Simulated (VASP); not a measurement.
A run of VASP 6.6.1 is set up as follows.

INCAR

```
SYSTEM = Ir
ALGO = Normal ; EDIFF = 1E-6
ENCUT = 500 ; GGA = CA
GGA_COMPAT = .FALSE. ; ISIF = 2
ISMEAR = -1 ; LASPH = .TRUE.
LCHARG = .TRUE. ; LELF = .TRUE.
LREAL = .FALSE. ; LVHAR = .TRUE.
LWAVE = .FALSE. ; NBANDS = 10
NELM = 120 ; PREC = Accurate
SIGMA = 0.08
```

Contents of KPOINTS:

```
k-points
0
G
  19 19 19
  0 0 0
```

Contents of POSCAR:

```
Ir
1.0
   -1.4246442410      1.4246442410      1.4246442410
    1.4246442410     -1.4246442410      1.4246442410
    1.4246442410      1.4246442410     -1.4246442410
Ir
1
Direct
    0.0000000000      0.0000000000      0.0000000000
```

Potentials or basis: VASP PAW LDA potentials, release 64 (Ir).

Launch:

```console
$ cat potpaw_LDA.64/Ir/POTCAR > POTCAR
$ mpirun -np 1 vasp_std > vasp.out
```

(1) Predict the pressure.

(2) Estimate the band gap on the k mesh.

Answers

(1) 136.2 GPa.

(2) zero (an odd number of electrons rules out a gap without spin polarisation).

Caveat: the cell stands under pressure; spin-orbit coupling is left out, which moves the levels of the heavy elements.

Timing: the LDA single point behind this took 14 s (wall time) on one MPI rank of Intel Xeon 8481C. The host was shared with other jobs, which can slow a run.
